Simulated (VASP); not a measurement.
Here is a VASP 6.6.1 calculation.

The input INCAR:

```
SYSTEM = KBe7C4
ALGO     = Normal         ! electronic algorithm
EDIFF    = 1E-6           ! SCF threshold, eV
ENCUT    = 520            ! plane-wave cutoff, eV
GGA      = PS             ! functional
ISIF     = 2              ! what is computed and relaxed
ISMEAR   = -1             ! smearing method
LASPH    = .True.         ! aspherical terms in the spheres
LCHARG   = .False.        ! write CHGCAR
LREAL    = Auto         
LWAVE    = .False.        ! write WAVECAR
NBANDS   = 57             ! bands
NELECT   = 72.0         
NELM     = 100            ! most SCF steps
PREC     = Accurate       ! precision mode
SIGMA    = 0.05           ! smearing width, eV
```

KPOINTS

```
Automatic mesh
0
Gamma
  2 2 2
  0.5 0.5 0.5
```

POSCAR

```
KBe7C4
1.0
    0.0000000000      4.3106380000      4.3106380000
    4.3106380000      0.0000000000      4.3106380000
    4.3106380000      4.3106380000      0.0000000000
K Be C
2 14 8
Direct
    0.8677030000      0.4018980000      0.3658710000
    0.1494660000      0.1113760000      0.1065110000
    0.3653040000      0.9013570000      0.8648850000
    0.3944300000      0.8627650000      0.3802400000
    0.8749050000      0.3766890000      0.8758060000
    0.3778640000      0.3813670000      0.8721890000
    0.8947920000      0.8754070000      0.3436770000
    0.6274340000      0.6313380000      0.6307120000
    0.3766240000      0.3573370000      0.4067970000
    0.8609830000      0.8750180000      0.9026900000
    0.1216640000      0.1152900000      0.6281340000
    0.6045780000      0.6326450000      0.1232740000
    0.1256670000      0.6225370000      0.1212080000
    0.6333380000      0.1257670000      0.6233490000
    0.6234200000      0.1369270000      0.1136170000
    0.1121170000      0.6395550000      0.6262000000
    0.0025710000      0.0071950000      0.9907070000
    0.5024440000      0.5311660000      0.4885800000
    0.9917330000      0.0161680000      0.4956240000
    0.4728780000      0.5261160000      0.0026190000
    0.0079730000      0.4872040000      0.0141040000
    0.4757390000      0.0081490000      0.5223500000
    0.4872120000      0.0002690000      0.9986760000
    0.0012070000      0.5086650000      0.4948300000
```

Potentials or basis: VASP PAW PBE potentials, release 64 (K_sv, Be, C).

Launch:

```sh
$ cat potpaw_PBE.64/K_sv/POTCAR potpaw_PBE.64/Be/POTCAR potpaw_PBE.64/C/POTCAR > POTCAR
$ mpirun -np 1 vasp_std > vasp.out
```

Question: What does it give for the largest force?

Answer: 11.383 eV/Å.

Forces in eV/Å, atoms in the order of the input:
```
K    1.398  0.748 -1.010
K    1.053  1.091 -1.423
Be  -4.510  0.272 -1.149
Be   1.949  0.570  1.067
Be   0.482 -2.256 -0.291
Be   0.420 -0.106  2.692
Be   1.991 -0.049 -2.976
Be   3.154  0.047  0.202
Be  -0.270 -1.651  0.729
Be  -1.350 -0.430  0.419
Be   0.218  1.270  0.445
Be  -0.568 -1.812 -0.565
Be   0.138  0.845  3.110
Be  -0.433 -0.463 -2.022
Be   1.728  0.309 -0.209
Be   0.206  0.156  0.179
C   -2.410 -4.742 -4.720
C    1.947 -2.104 -6.203
C   -0.689  6.030 -6.413
C   -1.933  1.721  0.379
C   -0.589 -8.880  7.097
C   -2.468  0.074  1.826
C   -2.948  5.404  6.032
C    3.484  3.955  2.805
```

Caveat: the k points lie up to 0.63 Å⁻¹ apart; the cell carries a net charge on a neutralising background, which shifts energy and pressure; the PAW data sets were made with another functional, which shifts forces and pressure a little.

Time and hardware: the PBEsol single point behind this (24 atoms in its input) took 6.1 min on one MPI rank of AMD EPYC 7R13 (Zen 3). The host was shared, so the time is rough.
